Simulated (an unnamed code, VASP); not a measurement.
# One calculation of In2O3, two programs

File INCAR:

```
ALGO = Normal
EDIFF = 1E-6
ENCUT = 600
GGA = PE
GGA_COMPAT = False
ISIF = 2
ISMEAR = 0
LASPH = True
LCHARG = False
LREAL = False
LWAVE = False
NBANDS = 55
NELM = 120
PREC = Accurate
SIGMA = 0.1
```

The input KPOINTS:

```
k-points
0
Gamma
  6 6 6
```

File POSCAR:

```
In2O3
1.0
    2.7886352444      1.6100193090      4.9319192883
   -2.7886352444      1.6100193090      4.9319192883
    0.0000000000     -3.2200386181      4.9319192883
In O
4 6
Direct
    0.3565900010      0.3565900010      0.3565900010
    0.1434099990      0.1434099990      0.1434099990
    0.6434099990      0.6434099990      0.6434099990
    0.8565900010      0.8565900010      0.8565900010
    0.5468043766      0.9531956234      0.2500000000
    0.2500000000      0.5468043766      0.9531956234
    0.9531956234      0.2500000000      0.5468043766
    0.4531956234      0.0468043766      0.7500000000
    0.7500000000      0.4531956234      0.0468043766
    0.0468043766      0.7500000000      0.4531956234
```

Input for the unnamed code:

```yaml
crystal:
  lattice:
    - [2.7886352444, 1.610019309, 4.9319192883]
    - [-2.7886352444, 1.610019309, 4.9319192883]
    - [0.0, -3.2200386181, 4.9319192883]
  atoms:
    - { symbol: In, position: [0.356590001, 0.356590001, 0.356590001] }
    - { symbol: In, position: [0.143409999, 0.143409999, 0.143409999] }
    - { symbol: In, position: [0.643409999, 0.643409999, 0.643409999] }
    - { symbol: In, position: [0.856590001, 0.856590001, 0.856590001] }
    - { symbol: O, position: [0.5468043766, 0.9531956234, 0.25] }
    - { symbol: O, position: [0.25, 0.5468043766, 0.9531956234] }
    - { symbol: O, position: [0.9531956234, 0.25, 0.5468043766] }
    - { symbol: O, position: [0.4531956234, 0.0468043766, 0.75] }
    - { symbol: O, position: [0.75, 0.4531956234, 0.0468043766] }
    - { symbol: O, position: [0.0468043766, 0.75, 0.4531956234] }
basis:
  ecutwfc: 420
kpoints:
  mp_grid: { grid: [6, 6, 6] }
hamiltonian:
  xc: pbe
scf:
  occupations: { method: gaussian, width: 0.1 }
  lower_state_search: "off"
output:
  forces: true
  stress: true
  eigenvalues: true
```

Change from the starting cell: species swapped into the Rh2O3 type (R-3c, No. 167).

Alike in both runs: task single point; functional PBE; k mesh 6 × 6 × 6; occupations gaussian, width 0.1 eV; no spin polarisation.

```csv
,VASP,unnamed code
version,VASP 6.6.1,unnamed code
potentials or method,"VASP PAW PBE potentials, release 64 (In_d, O)","scalar-relativistic, plane waves, PAW"
plane-wave cutoff (eV),600,420
valence electrons in the cell,88,88
```

```tsv
	VASP	unnamed code	unnamed code less VASP
gap on the k mesh at the Fermi level (eV)	0.95	0.95	+0.006
least direct gap on the mesh (eV)	1.02	1.03	+0.006
pressure (GPa)	-0.1	-0.4	-0.26
traceless stress, the component that is largest in VASP (GPa)	0.00	0.10	+0.101
rms of the force components (eV/Å)	0.022	0.027	+0.0048
```

Atom by atom the forces differ by 0.006 eV/Å (rms over components). The functional is the same, so the differences come from potentials, cutoffs and numerics.

Cost of the runs:

- unnamed code: 18 s of wall time on 1 thread of an Intel Xeon at 2.7 GHz, started by `dft run input.yaml --threads 1 --pin off --max-ram 2560MiB --backend cpu --events-out ev --progress --plain --runs-dir out`.

Each time is that of a single run on a host shared with other jobs, which can slow it. A time includes anything else that the run computed. The unnamed code was a development build. These times show the scale of the cost.
